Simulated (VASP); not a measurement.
# MnO2 (P4_2/mnm) in VASP: further runs, part 2 of 3

VASP 6.6.1. The steps go on from the part before.

## (3) Single point, r2SCAN, collinear spin, ferromagnetic start

This run uses another cell than the first one, of 9.62 Å³/atom.

Input file POSCAR:

```
MnO2
1.0
    4.4583253442      0.0000000000      0.0000000000
    0.0000000000      4.4583253442      0.0000000000
    0.0000000000      0.0000000000      2.9048069764
Mn O
2 4
Direct
    0.5000000000      0.5000000000      0.5000000000
    0.0000000000      0.0000000000      0.0000000000
    0.8049161500      0.1950838500      0.5000000000
    0.6950838500      0.6950838500      0.0000000000
    0.1950838500      0.8049161500      0.5000000000
    0.3049161500      0.3049161500      0.0000000000
```

Input file INCAR.step1:

```
SYSTEM = MnO2
ALGO = Normal
EDIFF = 1E-4
ENCUT = 520
GGA = PE
ISMEAR = -1
ISPIN = 2
LASPH = .TRUE.
LCHARG = .FALSE.
LMAXMIX = 4
LREAL = .FALSE.
LWAVE = .TRUE.
MAGMOM = 4 4 0 0 0 0
NBANDS = 38
NELM = 150
PREC = Accurate
SIGMA = 0.05
```

Input file INCAR.step2:

```
SYSTEM = MnO2
ALGO = Normal
EDIFF = 1E-6
ENCUT = 520
ISIF = 2
ISMEAR = -1
ISPIN = 2
ISTART = 1
LASPH = .TRUE.
LCHARG = .TRUE.
LELF = .TRUE.
LMAXMIX = 4
LMIXTAU = .TRUE.
LORBIT = 11
LREAL = .FALSE.
LVHAR = .TRUE.
LWAVE = .FALSE.
MAGMOM = 4 4 0 0 0 0
METAGGA = R2SCAN
NBANDS = 38
NELM = 150
PREC = Accurate
SIGMA = 0.05
```

Input file KPOINTS:

```
k-points
0
G
  6 6 9
  0 0 0
```

Potentials or basis: VASP PAW PBE potentials, release 64 (Mn_pv, O).

On the command line:

```console
$ cat potpaw_PBE.64/Mn_pv/POTCAR potpaw_PBE.64/O/POTCAR > POTCAR
$ cp INCAR.step1 INCAR
$ mpirun -np 1 vasp_std > vasp.out
$ cp INCAR.step2 INCAR
$ mpirun -np 1 vasp_std > vasp.out
```

OUTCAR:

```text
SYSTEM = MnO2
   EDIFF = 1E-6
   ENCUT = 520
   ISIF = 2
   ISMEAR = -1
   ISPIN = 2
   ISTART = 1
   LASPH = .TRUE.
   LORBIT = 11
   LREAL = .FALSE.
   METAGGA = R2SCAN
   NELM = 150
   PREC = Accurate

 ion  position               nearest neighbor table
   1  0.500  0.500  0.500-   4 1.90   6 1.90   4 1.90   6 1.90   5 1.92   3 1.92
   2  0.000  0.000  0.000-   3 1.90   5 1.90   3 1.90   5 1.90   4 1.92   6 1.92
   3  0.805  0.195  0.500-   2 1.90   2 1.90   1 1.92
   4  0.695  0.695  0.000-   1 1.90   1 1.90   2 1.92
   5  0.195  0.805  0.500-   2 1.90   2 1.90   1 1.92
   6  0.305  0.305  0.000-   1 1.90   1 1.90   2 1.92

  LATTYP: Found a simple tetragonal cell.
 ALAT       =     4.4583253442
 C/A-ratio  =     0.6515466576

  Lattice vectors:

 A1 = (   4.4583253442,   0.0000000000,   0.0000000000)
 A2 = (   0.0000000000,   4.4583253442,   0.0000000000)
 A3 = (   0.0000000000,   0.0000000000,   2.9048069764)

Analysis of symmetry for initial positions (statically):
=====================================================================
 Subroutine PRICEL returns:
 Original cell was already a primitive cell.

 Routine SETGRP: Setting up the symmetry group for a
 simple tetragonal supercell.

 Subroutine GETGRP returns: Found 16 space group operations
 (whereof  8 operations were pure point group operations)
 out of a pool of 16 trial point group operations.

The static configuration has the point symmetry D_2h.
 The point group associated with its full space group is D_4h.

Analysis of symmetry for dynamics (positions and initial velocities):
=====================================================================
 Subroutine PRICEL returns:
 Original cell was already a primitive cell.

 Routine SETGRP: Setting up the symmetry group for a
 simple tetragonal supercell.

 Subroutine GETGRP returns: Found 16 space group operations
 (whereof  8 operations were pure point group operations)
 out of a pool of 16 trial point group operations.

The dynamic configuration has the point symmetry D_2h.
 The point group associated with its full space group is D_4h.

Analysis of structural, dynamic, and magnetic symmetry:
=====================================================================
 Subroutine PRICEL returns:
 Original cell was already a primitive cell.

 Routine SETGRP: Setting up the symmetry group for a
 simple tetragonal supercell.

 Subroutine GETGRP returns: Found 16 space group operations
 (whereof  8 operations were pure point group operations)
 out of a pool of 16 trial point group operations.

The overall configuration has the point symmetry D_2h.
 The point group associated with its full space group is D_4h.

 Subroutine INISYM returns: Found 16 space group operations
 (whereof  8 operations are pure point group operations),
 and found     1 'primitive' translations

----------------------------------------------------------------------------------------

                                     Primitive cell

  volume of cell :      57.7379

  direct lattice vectors                    reciprocal lattice vectors
     4.458325344  0.000000000  0.000000000     0.224299467  0.000000000  0.000000000
     0.000000000  4.458325344  0.000000000     0.000000000  0.224299467  0.000000000
     0.000000000  0.000000000  2.904806976     0.000000000  0.000000000  0.344256953

  length of vectors
[... 97 lines left out ...]
   ISYM   =      2    0-nonsym 1-usesym 2-fastsym
   POTIM  = 0.5000    time-step for ionic-motion
   TEBEG  =    0.0;   TEEND  =   0.0 temperature during run
   PSTRESS=    0.0 pullay stress
   NELECT =      50.0000    total number of electrons
   NUPDOWN=      -1.0000    fix difference up-down
   EMIN   =  10.00;   EMAX   =-10.00  energy-range for DOS
   EFERMI =   0.00;   METHOD = LEGACY
   ISMEAR =    -1;   SIGMA  =   0.05  broadening in eV -4-tet -1-fermi 0-gaus
   EFERMI_NEDOS =   21; number of points for ismear=-14 and -15
   IALGO  =     38    algorithm
   IMIX   =      4    mixing-type and parameters
     AMIX     =   0.40;   BMIX     =  1.00
     AMIX_MAG =   1.60;   BMIX_MAG =  1.00
  volume/ion in A,a.u.               =       9.62        64.94
  Fermi-wavevector in a.u.,A,eV,Ry     =   1.560431  2.948787 33.129436  2.434945
  Thomas-Fermi vector in A             =   2.663644
   LORBIT       =     11    0 simple, 1 ext, 2 COOP (PROOUT), +10 PAW based schemes
   METAGGA = R2SCAN    functional components
   LHFCALC =     F    Hartree Fock is set to
   AEXX    =    0.0000 exact exchange contribution
   IVDW    =     0    specifies the selected vdW correction
   LEPSILON=     F    determine dielectric tensor
   LRPA    =     F    only Hartree local field effects (RPA)
 spin polarized calculation
  energy-cutoff  :      520.00
  volume of cell :       57.74
 maximum number of plane-waves:      1572
 NGX is ok and might be reduce to    36

 number of electron      49.9999977 magnetization       6.0060757

 Free energy of the ion-electron system (eV)
  ---------------------------------------------------
  ext. energy  EPLUGINS =         0.00000000
  ---------------------------------------------------
  free energy    TOTEN  =       -65.34325238 eV

  energy without entropy =      -65.34253485  energy(sigma->0) =      -65.34289362

 E-fermi :   4.4030     XC(G=0): -12.6205

 val. band max:        4.3810733051   @ k =   0.0000   0.0000   0.0000
 cond. band min:       4.5385277240   @ k =   0.0000   0.0000   0.1111
 fundamental gap:      0.1574544188
 Fermi energy:         4.4030095895

 spin component 1

 k-point     1 :       0.0000    0.0000    0.0000
  band No.  band energies     occupation
      1     -48.4926      1.00000
      2     -48.4864      1.00000
      3     -48.4441      1.00000
      4     -48.4441      1.00000
      5     -48.3933      1.00000
      6     -48.3933      1.00000
[... 949 lines left out ...]
     36      18.9549      0.00000
     37      20.7629      0.00000

 [... further k-points ...]

 spin component 2

 k-point     1 :       0.0000    0.0000    0.0000
  band No.  band energies     occupation
      1     -44.4420      1.00000
      2     -44.4335      1.00000
      3     -44.3739      1.00000
      4     -44.3739      1.00000
      5     -44.3065      1.00000
      6     -44.3065      1.00000
[... 949 lines left out ...]
     36      19.7535      0.00000
     37      21.3399      0.00000

 [... further k-points ...]

 [bands above 37 left out]

------------------------ aborting loop because EDIFF is reached ----------------------------------------

  FORCE on cell =-STRESS in cart. coord.  units (eV):
  Direction    XX          YY          ZZ          XY          YZ          ZX
  --------------------------------------------------------------------------------------
  -------------------------------------------------------------------------------------
  Total       -3.1006132     -3.1006132     -3.8380762      0.0000000      0.0000000      0.0000000
  in kB      -86.0394021    -86.0394021   -106.5033764      0.0000000      0.0000000      0.0000000
  external PRESSURE =     -92.8607269 kB  Pullay stress =       0.0000000 kB

 VOLUME and BASIS-vectors are now :
 -----------------------------------------------------------------------------
  energy-cutoff  :      520.00
  volume of cell :       57.74
      direct lattice vectors                 reciprocal lattice vectors
     4.458325344  0.000000000  0.000000000     0.224299467  0.000000000  0.000000000
     0.000000000  4.458325344  0.000000000     0.000000000  0.224299467  0.000000000
     0.000000000  0.000000000  2.904806976     0.000000000  0.000000000  0.344256953

 POSITION                                       TOTAL-FORCE (eV/Angst)
 -----------------------------------------------------------------------------------
      2.22916      2.22916      1.45240         0.000000      0.000000     -0.000000
      0.00000      0.00000      0.00000         0.000000      0.000000     -0.000000
      3.58858      0.86975      1.45240         0.130344     -0.130344     -0.000000
      3.09891      3.09891      0.00000        -0.130344     -0.130344     -0.000000
      0.86975      3.58858      1.45240        -0.130344      0.130344      0.000000
      1.35942      1.35942      0.00000         0.130344      0.130344      0.000000
 -----------------------------------------------------------------------------------
    total drift:                                0.000000      0.000000      0.000000

  FREE ENERGIE OF THE ION-ELECTRON SYSTEM (eV)
  ---------------------------------------------------
  free  energy   TOTEN  =       -65.3432523814 eV

  energy  without entropy=      -65.3425348528  energy(sigma->0) =      -65.34289362

 total charge

# of ion       s       p       d       tot
------------------------------------------
    1        0.364   6.432   4.787  11.583
    2        0.364   6.432   4.787  11.583
    3        1.572   3.475   0.000   5.047
    4        1.572   3.475   0.000   5.047
    5        1.572   3.475   0.000   5.047
    6        1.572   3.475   0.000   5.047
--------------------------------------------------
tot          7.017  26.765   9.574  43.356

 magnetization (x)

# of ion       s       p       d       tot
------------------------------------------
    1        0.016   0.027   2.806   2.848
    2        0.016   0.027   2.806   2.848
    3        0.001   0.036   0.000   0.037
    4        0.001   0.036   0.000   0.037
    5        0.001   0.036   0.000   0.037
    6        0.001   0.036   0.000   0.037
--------------------------------------------------
tot          0.035   0.199   5.612   5.845
```

Wall time 14 min (1 thread of AMD EPYC 7R43 (Zen 3), shared host); peak memory 0.27 GiB.

Results:

```
Free energy                                           : -65.3433 eV
Pressure                                              : -9.3 GPa
Largest force                                         : 0.184 eV/Å
Band gap on the k mesh                                : zero (filled and empty bands overlap)
Net moment                                            : 6.01 μB per cell
Site moments                                          : Mn +2.85; O +0.04 μB
Valence electrons inside the program's atomic spheres : Mn 11.58; O 5.05
```

Forces on the atoms (eV/Å):
```
Mn   0.000  0.000  0.000
Mn   0.000  0.000  0.000
O    0.130 -0.130  0.000
O   -0.130 -0.130  0.000
O   -0.130  0.130  0.000
O    0.130  0.130  0.000
```

Stress tensor (GPa, compression positive):
```
 -8.60   0.00   0.00
  0.00  -8.60   0.00
  0.00   0.00 -10.65
```

Caveat: the cell stands under tension; the PAW data sets were made with another functional, which shifts forces and pressure a little; semilocal functionals often make such compounds metallic where correlation or magnetic order opens a gap, which also shifts bond lengths; the run started ferromagnetic, and an antiferromagnetic order may lie lower in energy.

(Part 2 of 3 ends here.)

The gap in the log of VASP goes by the Fermi energy; the results here count the filled bands.